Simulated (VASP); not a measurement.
## Ca3ZrN3: relaxation of cell and atoms with PBE

Ca3ZrN3:

```
CELL_PARAMETERS angstrom
4.59085 0.00000 0.00000
-2.29542 3.97579 0.00000
0.00000 0.00000 6.94996
ATOMIC_POSITIONS crystal
Ca 0.00000 0.00000 0.00000
Ca 0.00000 0.00000 0.50000
Ca 0.33333 0.66667 0.50000
Zr 0.33333 0.66667 0.00000
N 0.66667 0.33333 0.50000
N 0.00000 0.00000 0.27878
N 0.00000 0.00000 0.72122
```

The cell was generated, and may not be a known phase.

```json
{
  "Program": "VASP 6.6.1",
  "Task": "relaxation of cell and atoms",
  "Functional": "PBE",
  "Potentials or basis": "VASP PAW PBE potentials, release 64 (Ca_sv, Zr_sv, N)",
  "Cutoff": "600 eV",
  "k mesh": "3 × 3 × 2",
  "Occupations": "gaussian, width 0.15 eV",
  "Spin": "no spin polarisation",
  "Dipole correction": "no",
  "Further INCAR settings": "ALGO = Normal; EDIFF = 1e-06; IBRION = 2; EDIFFG = -0.08; NSW = 36; ISIF = 3"
}
```

| Item | Value |
| --- | --- |
| Relaxed volume | 22.56 Å³/atom |
| Relaxed cell | a = 4.626 Å, b = 4.626 Å, c = 8.521 Å, α = 90.00°, β = 90.00°, γ = 120.00° |
| Space group after relaxing (to 0.1 Å) | P-6m2 (No. 187) |
| Energy gained by relaxing | 908.9 meV/atom |
| Ionic steps | 7 |
| Pressure after relaxing | -0.2 GPa |
| Largest force after relaxing | 0.004 eV/Å |
| Band gap on the k mesh | zero (an odd number of electrons rules out a gap without spin polarisation) |

Forces in eV/Å, atoms in the order of the input:
```
Ca   0.000  0.000  0.000
Ca   0.000  0.000  0.000
Ca   0.000  0.000  0.000
Zr   0.000  0.000  0.000
N    0.000  0.000  0.000
N    0.000  0.000 -0.004
N    0.000  0.000  0.004
```

Step by step:
```tsv
step	energy change (eV)	largest force (eV/Å)	pressure (GPa)	volume (Å³)
1	0.0000	8.1906	23.82	126.85
2	-5.3950	1.5296	-4.27	178.55
3	-6.2863	1.1702	0.08	159.27
4	-6.2891	1.1067	0.32	158.60
5	-6.3524	0.0863	-0.79	159.83
6	-6.3567	0.1349	-0.59	159.58
7	-6.3620	0.0036	-0.16	157.90
```

Final structure:
```
Ca Zr N
1.0
     4.62586    0.00000    0.00000
    -2.31293    4.00611    0.00000
     0.00000    0.00000    8.52073
Ca Zr N
3 1 3
Direct
  0.00000 0.00000 0.00000
  0.00000 0.00000 0.50000
  0.33333 0.66667 0.50000
  0.33333 0.66667 0.00000
  0.66667 0.33333 0.50000
  0.00000 0.00000 0.24330
  0.00000 0.00000 0.75670
```

Levels at points of the mesh, in eV from the Fermi level:
| k point | band 24 | band 25 | band 26 | band 27 | band 28 | band 29 | band 30 | band 31 | band 32 | band 33 |
| --- | --- | --- | --- | --- | --- | --- | --- | --- | --- | --- |
| (0.00, 0.00, 0.00) | -1.26 | -1.26 | -0.45 | -0.45 | -0.45 | 0.39 | 0.51 | 0.94 | 0.94 | 1.04 |
| (0.00, 0.00, 0.50) | -0.96 | -0.96 | -0.79 | -0.79 | -0.78 | -0.17 | 0.85 | 0.85 | 0.94 | 1.16 |

Run time: 3.3 min on 1 thread of AMD EPYC 9R45 96-Core Processor (Zen 5), with other jobs on the host, peak memory 0.27 GiB.

Caveat: the k points lie up to 0.52 Å⁻¹ apart in the final cell, too coarse for converged energies and pressures of a metal; the volume moved by over 15 % at a fixed basis, so the end points are rough; an odd number of electrons without spin polarisation forces a metal; a magnetic or distorted state may lie lower.
